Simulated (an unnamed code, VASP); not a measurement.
BiPt in VASP and in the unnamed code

The input INCAR:

```
SYSTEM = BiPt
PREC = Accurate ; ENCUT = 430
EDIFF = 1E-8 ; ISMEAR = -1
SIGMA = 0.05 ; LREAL = .False.
LASPH = .True. ; NELM = 120
ALGO = Normal ; ISIF = 2
LWAVE = .False. ; LCHARG = .False.
LEFG = .True. ; NBANDS = 41
GGA_COMPAT = .False.
```

The input KPOINTS:

```
regular mesh
0
Gamma
  9 9 6
  0 0 0
```

File POSCAR:

```
BiPt
1.0
    4.3996294977      0.0000000000      0.0000000000
   -2.1998147489      3.8101909122      0.0000000000
    0.0000000000      0.0000000000      5.5976743951
Bi Pt
2 2
Direct
    0.3333333333      0.6666666667      0.2500000000
    0.6666666667      0.3333333333      0.7500000000
    0.0000000000      0.0000000000      0.0000000000
    0.0000000000      0.0000000000      0.5000000000
```

Input for the unnamed code:

```yaml
crystal:
  lattice:
    - [4.3996294977, 0.0, 0.0]
    - [-2.1998147489, 3.8101909122, 0.0]
    - [0.0, 0.0, 5.5976743951]
  atoms:
    - { symbol: Bi, position: [0.3333333333, 0.6666666667, 0.25] }
    - { symbol: Bi, position: [0.6666666667, 0.3333333333, 0.75] }
    - { symbol: Pt, position: [0.0, 0.0, 0.0] }
    - { symbol: Pt, position: [0.0, 0.0, 0.5] }
kpoints:
  mp_grid: { grid: [9, 9, 6] }
scf:
  occupations: { method: fermi_dirac, width: 0.05 }
hamiltonian:
  xc: lda
  pseudopotentials: { kind: paw }
output:
  forces: true
  stress: true
  eigenvalues: true
  efg: { contact_densities: true }
```

Change from the starting cell: volume scaled by 1.06, PAW files.

Alike in both runs: task electric field gradients; functional LDA; k mesh 9 × 9 × 6; occupations fermi-dirac, width 0.05 eV; no spin polarisation.

```csv
,VASP,unnamed code
version,VASP 6.6.1,unnamed code
potentials or method,"VASP PAW LDA potentials, release 64 (Bi_d, Pt_sv_GW)","PAW with the unnamed code's default frozen-core files, scalar-relativistic"
plane-wave cutoff (eV),430,420
valence electrons in the cell,66,66
```

```csv
,VASP,unnamed code,unnamed code less VASP
size of Vzz on the site where it differs most (V/Å²),158.6,99.0,-59.66
```

LDA's correlation is that of Perdew and Zunger in VASP and of Perdew and Wang (1992) in the unnamed code.

Neither program's run includes spin-orbit coupling.

Cost of the runs:

|  | VASP | unnamed code |
| --- | --- | --- |
| wall time | not given | 11 s |
| run on | 1 core | 1 thread |
| processor | Intel Xeon Platinum 8488C (Sapphire Rapids) | Arm Neoverse V2 |
| launch command | `mpirun -np 1 vasp_std > vasp.out` | `dft run input.yaml --threads 1 --pin off --max-ram 4096MiB --backend cpu --events-out ev --progress --plain --runs-dir out` |

Each time is that of a single run on a host shared with other jobs, which can slow it. A time includes anything else that the run computed. The unnamed code was a development build. These times show the scale of the cost.
